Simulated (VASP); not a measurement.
# ZrO2 (Fm-3m) in VASP: a series of runs

Runs on ZrO2. Level: PBE. Tasks: dielectric tensor, vibrations by perturbation theory.

Everything below comes from runs of VASP 6.6.1. Logs are shortened: lines on timing, memory, paths and dates and some standing lists are left out, and cuts for length are marked.

## 1. The cell of the first run

Symmetry: Fm-3m, No. 225, cubic system. Conventional cell: a = 5.090 Å, b = 5.090 Å, c = 5.090 Å, α = 90.00°, β = 90.00°, γ = 90.00°. Within 2.9 Å of Zr (site symmetry m-3m) lie 8 O at 2.20 Å. Within 2.9 Å of O (site symmetry -43m) lie 4 Zr at 2.20 Å and 6 O at 2.55 Å.

## 2. Dielectric tensor, PBE

INCAR reads:

```
PREC = Accurate
ENCUT = 520
EDIFF = 1E-8
ISMEAR = 0
SIGMA = 0.01
LREAL = F
LASPH = T
NELM = 120
ALGO = Normal
ISIF = 2
LWAVE = F
LCHARG = F
GGA = PE
LEPSILON = T
GGA_COMPAT = F
```

KPOINTS reads:

```
Automatic mesh
0
Gamma
  8 8 8
```

POSCAR reads:

```
ZrO2
1.0
    0.0000000000      2.5450727058      2.5450727058
    2.5450727058      0.0000000000      2.5450727058
    2.5450727058      2.5450727058      0.0000000000
Zr O
1 2
Direct
    0.0000000000      0.0000000000      0.0000000000
    0.7500000000      0.7500000000      0.7500000000
    0.2500000000      0.2500000000      0.2500000000
```

Potentials or basis: VASP PAW PBE potentials, release 64 (Zr_sv, O).

On the command line:

```sh
cat potpaw_PBE.64/Zr_sv/POTCAR potpaw_PBE.64/O/POTCAR > POTCAR
mpirun -np 1 vasp_std > vasp.out
```

OUTCAR:

```text
PREC = Accurate
   ENCUT = 520
   EDIFF = 1E-8
   ISMEAR = 0
   LREAL = F
   LASPH = T
   NELM = 120
   ISIF = 2
   GGA = PE
   LEPSILON = T

 ion  position               nearest neighbor table
   1  0.000  0.000  0.000-   2 2.20   2 2.20   2 2.20   2 2.20   3 2.20   3 2.20   3 2.20   3 2.20

   2  0.750  0.750  0.750-   1 2.20   1 2.20   1 2.20   1 2.20
   3  0.250  0.250  0.250-   1 2.20   1 2.20   1 2.20   1 2.20

  LATTYP: Found a face centered cubic cell.
 ALAT       =     5.0901454116

  Lattice vectors:

 A1 = (   0.0000000000,   2.5450727058,   2.5450727058)
 A2 = (   2.5450727058,   0.0000000000,   2.5450727058)
 A3 = (   2.5450727058,   2.5450727058,   0.0000000000)

Analysis of symmetry for initial positions (statically):
=====================================================================
 Subroutine PRICEL returns:
 Original cell was already a primitive cell.

 Routine SETGRP: Setting up the symmetry group for a
 face centered cubic supercell.

 Subroutine GETGRP returns: Found 48 space group operations
 (whereof 48 operations were pure point group operations)
 out of a pool of 48 trial point group operations.

The static configuration has the point symmetry O_h .

Analysis of symmetry for dynamics (positions and initial velocities):
=====================================================================
 Subroutine PRICEL returns:
 Original cell was already a primitive cell.

 Routine SETGRP: Setting up the symmetry group for a
 face centered cubic supercell.

 Subroutine GETGRP returns: Found 48 space group operations
 (whereof 48 operations were pure point group operations)
 out of a pool of 48 trial point group operations.

The dynamic configuration has the point symmetry O_h .

 Subroutine INISYM returns: Found 48 space group operations
 (whereof 48 operations are pure point group operations),
 and found     1 'primitive' translations

----------------------------------------------------------------------------------------

                                     Primitive cell

  volume of cell :      32.9709

  direct lattice vectors                    reciprocal lattice vectors
     0.000000000  2.545072706  2.545072706    -0.196458042  0.196458042  0.196458042
     2.545072706  0.000000000  2.545072706     0.196458042 -0.196458042  0.196458042
     2.545072706  2.545072706  0.000000000     0.196458042  0.196458042 -0.196458042

  length of vectors
     3.599276338  3.599276338  3.599276338     0.340275310  0.340275310  0.340275310

  position of ions in fractional coordinates (direct lattice)
     0.000000000  0.000000000  0.000000000
     0.750000000  0.750000000  0.750000000
     0.250000000  0.250000000  0.250000000

  ion indices of the primitive-cell ions
   primitive index   ion index
                 1           1
                 2           2
                 3           3

----------------------------------------------------------------------------------------

 KPOINTS: Automatic mesh

Automatic generation of k-mesh.
 Grid dimensions read from file:
 generate k-points for:    8    8    8

 Generating k-lattice:

  Cartesian coordinates                     Fractional coordinates (reciprocal lattice)
    -0.024557255  0.024557255  0.024557255     0.125000000  0.000000000  0.000000000
     0.024557255 -0.024557255  0.024557255     0.000000000  0.125000000  0.000000000
     0.024557255  0.024557255 -0.024557255     0.000000000  0.000000000  0.125000000

  Length of vectors
     0.042534414  0.042534414  0.042534414

[... 76 lines left out ...]
  Thomas-Fermi vector in A             =   2.587645
   LORBIT       =      0    0 simple, 1 ext, 2 COOP (PROOUT), +10 PAW based schemes
   GGA     = PE    functional components
   LHFCALC =     F    Hartree Fock is set to
   AEXX    =    0.0000 exact exchange contribution
   IVDW    =     0    specifies the selected vdW correction
   LEPSILON=     T    determine dielectric tensor
   LRPA    =     F    only Hartree local field effects (RPA)
 non-spin polarized calculation
 Gauss-broadening in eV      SIGMA  =   0.01
  energy-cutoff  :      520.00
  volume of cell :       32.97
 maximum number of plane-waves:       905
   NGX = 13   NGY = 13   NGZ = 13

--------------------------------------- Ionic step        1  -------------------------------------------

 number of electron      23.9999991 magnetization

 E-fermi :   7.2953     XC(G=0): -11.7823

 val. band max:        7.2226146337   @ k =   0.5000   0.5000   0.0000
 cond. band min:      10.5751596040   @ k =   0.0000   0.0000   0.0000
 fundamental gap:      3.3525449704
 Fermi energy:         7.2953204361

 k-point     1 :       0.0000    0.0000    0.0000
  band No.  band energies     occupation
      1     -40.8659      2.00000
      2     -18.6861      2.00000
      3     -18.6861      2.00000
      4     -18.6861      2.00000
      5     -10.9739      2.00000
      6      -8.4160      2.00000
[... 433 lines left out ...]
      3     -18.9611      2.00000
      4     -18.7955      2.00000
      5      -9.6197      2.00000
      6      -9.0036      2.00000
[... 8 lines left out ...]
     15      13.3654      0.00000
     16      14.5524      0.00000

 [... further k-points ...]

  FORCE on cell =-STRESS in cart. coord.  units (eV):
  Direction    XX          YY          ZZ          XY          YZ          ZX
  --------------------------------------------------------------------------------------
  -------------------------------------------------------------------------------------
  Total        0.8267477      0.8267477      0.8267477      0.0000000      0.0000000     -0.0000000
  in kB       40.1747347     40.1747347     40.1747347      0.0000000      0.0000000     -0.0000000
  external PRESSURE =      40.1747347 kB  Pullay stress =       0.0000000 kB

 VOLUME and BASIS-vectors are now :
 -----------------------------------------------------------------------------
  energy-cutoff  :      520.00
  volume of cell :       32.97
      direct lattice vectors                 reciprocal lattice vectors
     0.000000000  2.545072706  2.545072706    -0.196458042  0.196458042  0.196458042
     2.545072706  0.000000000  2.545072706     0.196458042 -0.196458042  0.196458042
     2.545072706  2.545072706  0.000000000     0.196458042  0.196458042 -0.196458042

 POSITION                                       TOTAL-FORCE (eV/Angst)
 -----------------------------------------------------------------------------------
      0.00000      0.00000      0.00000         0.000000      0.000000      0.000000
      3.81761      3.81761      3.81761         0.000000      0.000000      0.000000
      1.27254      1.27254      1.27254        -0.000000     -0.000000     -0.000000
 -----------------------------------------------------------------------------------
    total drift:                                0.000000      0.000000      0.000000

  FREE ENERGIE OF THE ION-ELECTRON SYSTEM (eV)
  ---------------------------------------------------
  free  energy   TOTEN  =       -28.5606193358 eV

  energy  without entropy=      -28.5606193358  energy(sigma->0) =      -28.56061934

 HEAD OF MICROSCOPIC STATIC DIELECTRIC TENSOR (INDEPENDENT PARTICLE, excluding Hartree and local field effects)
 ------------------------------------------------------
           5.913254    -0.000000     0.000000
           0.000000     5.913254    -0.000000
           0.000000     0.000000     5.913254
 ------------------------------------------------------

 Free energy of the ion-electron system (eV)
  ---------------------------------------------------
  ---------------------------------------------------
  free energy    TOTEN  =        -0.46606238 eV

  energy without entropy =       -0.46606238

------------------------ aborting loop because EDIFF is reached ----------------------------------------

--------------------------------------- Ionic step        2  -------------------------------------------

------------------------ aborting loop because EDIFF is reached ----------------------------------------

--------------------------------------- Ionic step        3  -------------------------------------------

 Free energy of the ion-electron system (eV)
  ---------------------------------------------------
  ---------------------------------------------------
  free energy    TOTEN  =        -0.46606220 eV

  energy without entropy =       -0.46606220

------------------------ aborting loop because EDIFF is reached ----------------------------------------

 PIEZOELECTRIC TENSOR FIELD DIRECTION 3  (e Angst)
 -----------------------------------------------------------------------------
     0.00013  0.00000  0.00000           ( -0.00000  0.00000  0.00000)
     0.00000  0.00013 -0.00000           (  0.00000 -0.00000 -0.00000)
     0.00000  0.00000 -0.00069           (  0.00000 -0.00000 -0.00001)

 PIEZOELECTRIC TENSOR FIELD DIRECTION 3  (C/m^2)
 -----------------------------------------------------------------------------
     0.00006  0.00000  0.00000
     0.00000  0.00006 -0.00000
     0.00000  0.00000 -0.00034

 MACROSCOPIC STATIC DIELECTRIC TENSOR (including local field effects in DFT)
 ------------------------------------------------------
           5.794806     0.000000     0.000000
           0.000000     5.794806     0.000000
           0.000000     0.000000     5.794806
 ------------------------------------------------------

 PIEZOELECTRIC TENSOR (including local field effects)  for field in x, y, z        (e  Angst)
          XX          YY          ZZ          XY          YZ          ZX
  --------------------------------------------------------------------------------
  x     0.00000     0.00000     0.00000     0.00000     0.00000     0.00000
  y     0.00000     0.00000     0.00000     0.00000     0.00000     0.00000
  z     0.00000     0.00000     0.00000     0.00000     0.00000     0.00000

 PIEZOELECTRIC TENSOR (including local field effects)  for field in x, y, z        (C/m^2)
          XX          YY          ZZ          XY          YZ          ZX
  --------------------------------------------------------------------------------
  x     0.00000     0.00000     0.00000     0.00000     0.00000     0.00000
  y     0.00000     0.00000     0.00000     0.00000     0.00000     0.00000
  z     0.00000     0.00000     0.00000     0.00000     0.00000     0.00000

 BORN EFFECTIVE CHARGES (including local field effects) (in |e|, cummulative output)
 ---------------------------------------------------------------------------------
 ion    1
    1     5.75238     0.00000     0.00000
    2     0.00000     5.75238     0.00000
    3     0.00000     0.00000     5.75238
 ion    2
    1    -2.87619     0.00000     0.00000
    2     0.00000    -2.87619     0.00000
    3     0.00000     0.00000    -2.87619
 ion    3
    1    -2.87619     0.00000     0.00000
    2     0.00000    -2.87619     0.00000
    3     0.00000     0.00000    -2.87619
```

Run time: 16 min. Hardware: 1 thread of Intel Xeon 8259CL, shared host; peak memory 0.24 GiB.

Results:

| Item | Value |
| --- | --- |
| Band gap on the k mesh | 3.35 eV (least direct gap 3.80 eV) |
| Electronic dielectric tensor (diagonal) | 5.79 |
| Born charges (mean of the diagonal) | Zr +5.75; O -2.88 e |

Levels at points of the mesh, in eV from the valence-band top:
| k point | band 9 | band 10 | band 11 | band 12 | band 13 | band 14 | band 15 | band 16 |
| --- | --- | --- | --- | --- | --- | --- | --- | --- |
| (0.00, 0.00, 0.00) | -5.23 | -0.53 | -0.53 | -0.53 | 3.35 | 3.35 | 6.58 | 9.37 |
| (0.50, 0.00, 0.00) | -2.53 | -2.47 | -1.64 | -1.64 | 3.99 | 3.99 | 6.08 | 8.46 |
| (0.50, 0.50, 0.00) | -3.15 | -1.51 | -1.51 | 0.00 | 3.80 | 4.74 | 5.83 | 7.28 |

Electronic dielectric tensor:
```
5.79 0.00 0.00
0.00 5.79 0.00
0.00 0.00 5.79
```

Born effective charge tensors (e):
atom 1, Zr
```
5.75 0.00 0.00
0.00 5.75 0.00
0.00 0.00 5.75
```
atom 2, O
```
-2.88  0.00  0.00
 0.00 -2.88  0.00
 0.00  0.00 -2.88
```
atom 3, O
```
-2.88  0.00  0.00
 0.00 -2.88  0.00
 0.00  0.00 -2.88
```

A k mesh can miss the band edges.

## 3. Vibrations by perturbation theory, PBE

Changes to INCAR since step 2:

```diff
@@ -1,3 +1,3 @@
 PREC = Accurate
-ENCUT = 520
+ENCUT = 600
 EDIFF = 1E-8
@@ -13,2 +13,4 @@
 GGA = PE
+IBRION = 8
+NSW = 1
 LEPSILON = T
```

KPOINTS is that of step 2.

POSCAR is that of step 2.

Potentials or basis: VASP PAW PBE potentials, release 64 (Zr_sv, O).

On the command line:

```sh
cat potpaw_PBE.64/Zr_sv/POTCAR potpaw_PBE.64/O/POTCAR > POTCAR
mpirun -np 1 vasp_std > vasp.out
```

OUTCAR:

```text
PREC = Accurate
   ENCUT = 600
   EDIFF = 1E-8
   ISMEAR = 0
   LREAL = F
   LASPH = T
   NELM = 120
   ISIF = 2
   GGA = PE
   IBRION = 8
   NSW = 1
   LEPSILON = T

 ion  position               nearest neighbor table
   1  0.000  0.000  0.000-   2 2.20   2 2.20   2 2.20   2 2.20   3 2.20   3 2.20   3 2.20   3 2.20

   2  0.750  0.750  0.750-   1 2.20   1 2.20   1 2.20   1 2.20
   3  0.250  0.250  0.250-   1 2.20   1 2.20   1 2.20   1 2.20

  LATTYP: Found a face centered cubic cell.
 ALAT       =     5.0901454116

  Lattice vectors:

 A1 = (   0.0000000000,   2.5450727058,   2.5450727058)
 A2 = (   2.5450727058,   0.0000000000,   2.5450727058)
 A3 = (   2.5450727058,   2.5450727058,   0.0000000000)

Analysis of symmetry for initial positions (statically):
=====================================================================
 Subroutine PRICEL returns:
 Original cell was already a primitive cell.

 Routine SETGRP: Setting up the symmetry group for a
 face centered cubic supercell.

 Subroutine GETGRP returns: Found 48 space group operations
 (whereof 48 operations were pure point group operations)
 out of a pool of 48 trial point group operations.

The static configuration has the point symmetry O_h .

Analysis of symmetry for dynamics (positions and initial velocities):
=====================================================================
[... 733 lines left out ...]
 ion    1
    1     5.75165     0.00000     0.00000
    2     0.00000     5.75165     0.00000
    3     0.00000     0.00000     5.75165
 ion    2
    1    -2.87582     0.00000     0.00000
    2     0.00000    -2.87582     0.00000
    3     0.00000     0.00000    -2.87582
 ion    3
    1    -2.87582     0.00000     0.00000
    2     0.00000    -2.87582     0.00000
    3     0.00000     0.00000    -2.87582

 INTERNAL STRAIN TENSOR FOR ION    3 for displacements in x,y,z  (eV/Angst):
          X           Y           Z          XY          YZ          ZX
  --------------------------------------------------------------------------------
  x     0.00000    -0.00000     0.00000     0.00000    -6.91957     0.00000
  y    -0.00000     0.00000     0.00000     0.00000     0.00000    -6.91957
  z     0.00000    -0.00000     0.00000    -6.91957     0.00000     0.00000

 SECOND DERIVATIVES (NOT SYMMETRIZED)
 ------------------------------------
               1X          1Y          1Z          2X          2Y          2Z          3X          3Y          3Z
  1X    -4.964181    0.000000    0.000000    2.482091    0.000000    0.000000    2.482091    0.000000    0.000000
  1Y     0.000000   -4.964181    0.000000    0.000000    2.482091    0.000000    0.000000    2.482091    0.000000
  1Z     0.000000    0.000000   -4.964181    0.000000    0.000000    2.482091    0.000000    0.000000    2.482091
  2X     2.480646    0.000000    0.000000  -10.557337    0.000000    0.000000    8.076691    0.000000    0.000000
  2Y     0.000000    2.480646    0.000000    0.000000  -10.557337    0.000000    0.000000    8.076691    0.000000
  2Z     0.000000    0.000000    2.480646    0.000000    0.000000  -10.557337    0.000000    0.000000    8.076691
  3X     2.480646    0.000000    0.000000    8.076691    0.000000    0.000000  -10.557337    0.000000    0.000000
  3Y     0.000000    2.480646    0.000000    0.000000    8.076691    0.000000    0.000000  -10.557337    0.000000
  3Z     0.000000    0.000000    2.480646    0.000000    0.000000    8.076691    0.000000    0.000000  -10.557337

 Eigenvectors and eigenvalues of the dynamical matrix
 ----------------------------------------------------

   1 f  =   16.871128 THz   106.004421 2PiTHz  562.760240 cm-1    69.773346 meV
             X         Y         Z           dx          dy          dz
      0.000000  0.000000  0.000000     0.000000   -0.000000   -0.000000
      3.817609  3.817609  3.817609     0.000000   -0.000000   -0.707107
      1.272536  1.272536  1.272536    -0.000000    0.000000    0.707107
[... 43 lines left out ...]
   9 f/i=    0.000913 THz     0.005739 2PiTHz    0.030467 cm-1     0.003777 meV
             X         Y         Z           dx          dy          dz
      0.000000  0.000000  0.000000     0.859592   -0.035468    0.006444
      3.817609  3.817609  3.817609     0.360101   -0.014858    0.002699
      1.272536  1.272536  1.272536     0.360101   -0.014858    0.002699

--------------------------------------------------------------------------------------------------------

 MACROSCOPIC STATIC DIELECTRIC TENSOR IONIC CONTRIBUTION
 ------------------------------------------------------
          36.581093    -0.000000     0.000000
          -0.000000    36.581093     0.000000
           0.000000     0.000000    36.581093
 ------------------------------------------------------

 ELASTIC MODULI CONTR FROM IONIC RELAXATION (kBar)
 Direction    XX          YY          ZZ          XY          YZ          ZX
 --------------------------------------------------------------------------------
 XX          -0.0000      0.0000      0.0000      0.0000      0.0000     -0.0000
 YY           0.0000     -0.0000     -0.0000     -0.0000     -0.0000      0.0000
 ZZ           0.0000     -0.0000     -0.0000      0.0000      0.0000      0.0000
 XY           0.0000     -0.0000      0.0000   -249.7250     -0.0000     -0.0000
 YZ           0.0000     -0.0000      0.0000     -0.0000   -249.7250     -0.0000
 ZX          -0.0000      0.0000      0.0000     -0.0000     -0.0000   -249.7250
 --------------------------------------------------------------------------------

 PIEZOELECTRIC TENSOR IONIC CONTR  for field in x, y, z        (C/m^2)
          XX          YY          ZZ          XY          YZ          ZX
  --------------------------------------------------------------------------------
  x     0.00000    -0.00000    -0.00000    -0.00000    -0.00000     0.00000
  y    -0.00000     0.00000     0.00000     0.00000     0.00000    -0.00000
  z    -0.00000     0.00000    -0.00000     0.00000     0.00000    -0.00000
```

Wall time 28 min (1 thread of Intel Xeon 8259CL, shared host); peak memory 0.35 GiB.

What came out:

```
Electronic dielectric tensor (diagonal)                 : 5.79
Born charges (mean of the diagonal)                     : Zr +5.75; O -2.88 e
Highest phonon frequency at Γ, LO-TO splitting left out : 563 cm⁻¹
```

Phonon frequencies in cm⁻¹ (negative: imaginary):
| q point | frequencies |
| --- | --- |
| (0.000, 0.000, 0.000) | 0 0 0 239 239 239 563 563 563 |

Electronic dielectric tensor:
```
5.79 0.00 0.00
0.00 5.79 0.00
0.00 0.00 5.79
```

Born effective charge tensors (e):
atom 1, Zr
```
5.75 0.00 0.00
0.00 5.75 0.00
0.00 0.00 5.75
```
atom 2, O
```
-2.88  0.00  0.00
 0.00 -2.88  0.00
 0.00  0.00 -2.88
```
atom 3, O
```
-2.88  0.00  0.00
 0.00 -2.88  0.00
 0.00  0.00 -2.88
```

Caveat: the cell stands under pressure or tension, which shifts response properties.
